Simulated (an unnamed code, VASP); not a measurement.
## Sc in VASP and in the unnamed code

INCAR

```
SYSTEM = Sc
ALGO = Normal ; EDIFF = 1E-7
ENCUT = 520 ; GGA = RE
ISIF = 2 ; ISMEAR = -1
LASPH = .True. ; LCHARG = .False.
LREAL = .False. ; LWAVE = .False.
NBANDS = 24 ; NELM = 100
PREC = Accurate ; SIGMA = 0.1
```

The input KPOINTS:

```
k-points
0
Gamma
  8 8 11
  0 0 0
```

File POSCAR:

```
Sc
1.0
    4.9786569770      0.0000000000      0.0000000000
   -2.4893284885      4.3116434188      0.0000000000
    0.0000000000      0.0000000000      3.1100827705
Sc
3
Direct
    0.0000000000      0.0000000000      0.0000000000
    0.3333333333      0.6666666667      0.5000000000
    0.6666666667      0.3333333333      0.5000000000
```

Input for the unnamed code:

```yaml
crystal:
  lattice:
    - [4.978656977, 0.0, 0.0]
    - [-2.4893284885, 4.3116434188, 0.0]
    - [0.0, 0.0, 3.1100827705]
  atoms:
    - { symbol: Sc, position: [0.0, 0.0, 0.0] }
    - { symbol: Sc, position: [0.3333333333, 0.6666666667, 0.5] }
    - { symbol: Sc, position: [0.6666666667, 0.3333333333, 0.5] }
hamiltonian:
  xc: revpbe
  pseudopotentials:
    kind: paw
    paw:
      Sc: "pseudopotentials/Sc.paw"
basis:
  ecutwfc: 420
  fft_grid_basis: typed
kpoints:
  mp_grid: { grid: [8, 8, 11], shift: [0, 0, 0] }
magnetization:
  spin_polarized: false
scf:
  occupations: { method: fermi_dirac, width: 0.1 }
  lower_state_search: "off"
output:
  stress: true
```

Alike in both runs: task single point; functional revPBE; k mesh 8 × 8 × 11; occupations fermi-dirac, width 0.1 eV; no spin polarisation.

|  | VASP | unnamed code |
| --- | --- | --- |
| version | VASP 6.6.1 | unnamed code |
| potentials or method | VASP PAW PBE potentials, release 64 (Sc_sv) | plane waves (420 eV) with PAW, scalar-relativistic |
| plane-wave cutoff (eV) | 520 | 420 |
| valence electrons in the cell | 33 | 33 |

The unnamed code gave:

| Quantity | Value |
| --- | --- |
| pressure (GPa) | 7.8 |
| traceless stress, the component that is largest in VASP (GPa) | 0.18 |

**Question.** Estimate VASP's values.

**Answer.** Pressure (GPa): 7.9; traceless stress, the component that is largest in VASP (GPa): 0.17.

VASP's potentials were made for PBE, not for revPBE.
